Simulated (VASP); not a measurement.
Wanted: the native input for a VASP 6.6.1 run.

- Task: single point
- Functional: PBEsol
- Potentials or basis: VASP PAW PBE potentials, release 64 (Mo_sv, S)
- Cutoff: 520 eV
- k mesh: 12 × 12 × 4
- Occupations: methfessel-paxton, width 0.152 eV
- Spin: no spin polarisation
- Dipole correction: no
- Further INCAR settings: ALGO = Normal; EDIFF = 1e-07; NBANDS = 35

The structure of MoS2 lies in POSCAR:

```
MoS2
1.0
    3.2153055338      0.0000000000      0.0000000000
   -1.6076527669      2.7845362732      0.0000000000
    0.0000000000      0.0000000000     12.8649910268
Mo S
2 4
Direct
    0.3333333333      0.6666666667      0.2500000000
    0.6666666667      0.3333333333      0.7500000000
    0.3333333333      0.6666666667      0.6259932117
    0.6666666667      0.3333333333      0.1259932117
    0.3333333333      0.6666666667      0.8740067883
    0.6666666667      0.3333333333      0.3740067883
```

These files were run (other wordings do the same):

INCAR

```
ALGO = Normal
EDIFF = 1E-7
ENCUT = 520
GGA = PS
ISIF = 2
ISMEAR = 1
LASPH = T
LCHARG = F
LREAL = F
LWAVE = F
NBANDS = 35
NELM = 100
PREC = Accurate
SIGMA = 0.152
```

KPOINTS

```
k-points
0
Gamma
  12 12 4
```

Potentials or basis: VASP PAW PBE potentials, release 64 (Mo_sv, S).

Launch:

```bash
$ cat potpaw_PBE.64/Mo_sv/POTCAR potpaw_PBE.64/S/POTCAR > POTCAR
$ mpirun -np 1 vasp_std > vasp.out
```

Results of the run:

| Quantity | Value |
| --- | --- |
| Pressure | -9.2 GPa |
| Largest force | 1.056 eV/Å |
| Band gap on the k mesh | 1.02 eV (least direct gap 1.59 eV) |

Caveat: the cell stands under tension; the PAW data sets were made with another functional, which shifts forces and pressure a little; this functional lacks dispersion, which binds layers or chains, so the pressure and a relaxed spacing across them are unreliable.

Wall time 6.9 min on 1 thread of Intel Xeon 8259CL, on a shared host, peak memory 0.34 GiB.
